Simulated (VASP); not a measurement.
Input of a VASP 6.6.1 run:

INCAR

```
SYSTEM = LiPr3N2
PREC = Accurate ; ENCUT = 750
EDIFF = 1E-7 ; ISMEAR = 0
SIGMA = 0.2 ; LREAL = .False.
LASPH = .True. ; NELM = 200
ALGO = Normal ; ISIF = 3
LWAVE = .False. ; LCHARG = .False.
GGA = PE ; IBRION = 2
NSW = 36 ; EDIFFG = -0.08
GGA_COMPAT = .False. ; NELMIN = 4
LMAXMIX = 6
```

File KPOINTS:

```
regular mesh
0
Gamma
  5 5 2
  0 0 0
```

POSCAR

```
LiPr3N2
1.0
    3.7387636800      0.0000000000      0.0000000000
   -1.8693818400      3.2378643200      0.0000000000
    0.0000000000      0.0000000000      9.1516264400
Li Pr N
1 3 2
Direct
    0.0000000000      0.0000000000      0.0000000000
    0.3333333300      0.6666666700      0.1659022100
    0.6666666700      0.3333333300      0.8340977900
    0.0000000000      0.0000000000      0.5000000000
    0.3333333300      0.6666666700      0.6559943000
    0.6666666700      0.3333333300      0.3440057000
```

Potentials or basis: VASP PAW PBE potentials, release 64 (Li_sv, Pr_3, N), 4f in core.

The run is started by

```sh
$ cat potpaw_PBE.64/Li_sv/POTCAR potpaw_PBE.64/Pr_3/POTCAR potpaw_PBE.64/N/POTCAR > POTCAR
$ mpirun -np 1 vasp_std > vasp.out
```

(1) Predict the space group after relaxing (to 0.1 Å).

(2) What does it give for the band gap on the k mesh?

(3) What does it give for the relaxed cell?

(4) Predict the relaxed volume.

Answers

(1) P-3m1 (No. 164).

(2) zero (bands 23 and 24 overlap by 0.23 eV).

(3) a = 3.676 Å, b = 3.676 Å, c = 12.221 Å, α = 90.00°, β = 90.00°, γ = 120.00°.

(4) 23.84 Å³/atom.

Caveat: the k points lie up to 0.39 Å⁻¹ apart in the final cell; the volume moved by over 15 % at a fixed basis, so the end points are rough; spin-orbit coupling is left out, which moves the levels of the heavy elements; the 4f electrons are frozen in the core, so they carry no moment and show no levels; the run has no spin polarisation.

The PBE cell relaxation behind this (6 atoms in its input) took 15 min of wall time on one MPI rank of Intel Xeon Platinum 8488C (Sapphire Rapids). The host was shared, so the time is rough.
